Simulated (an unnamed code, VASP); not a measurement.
# Two plane-wave programs on MoS2

```
CELL_PARAMETERS angstrom
3.24755 0.00000 0.00000
-1.62377 2.75731 0.00000
0.00000 0.00000 30.57252
ATOMIC_POSITIONS crystal
Mo 0.33265 0.66530 0.29438
S 0.66701 0.33402 0.34483
S 0.66701 0.33402 0.24394
```

Change from the starting cell: uniaxial_x strain +2.0%.

Alike in both runs: task single point; functional r2SCAN; k mesh 12 × 12 × 1; no spin polarisation.

```csv
,VASP,unnamed code
version,VASP 6.6.1,unnamed code
potentials or method,"VASP PAW PBE potentials, release 64 (Mo_sv, S)","plane waves, PAW"
plane-wave cutoff (eV),520,500
occupations,"gaussian, width 0.01 eV",fixed
valence electrons in the cell,26,26
```

|  | VASP | unnamed code | unnamed code less VASP |
| --- | --- | --- | --- |
| gap on the k mesh at the Fermi level (eV) | 1.45 | 1.44 | -0.014 |

VASP's potentials were made for PBE, not for r2SCAN.

Run times:

- unnamed code: 21 s of wall time on 2 threads of an AMD EPYC 7R13 (Zen 3), started by `dft run input.yaml --threads 2 --pin off --max-ram 20275MiB --backend cpu --events-out ev --progress --plain --runs-dir out`.

Each run was timed once on a shared host, so it is rough. A time includes anything else that the run computed. The unnamed code was a development build.
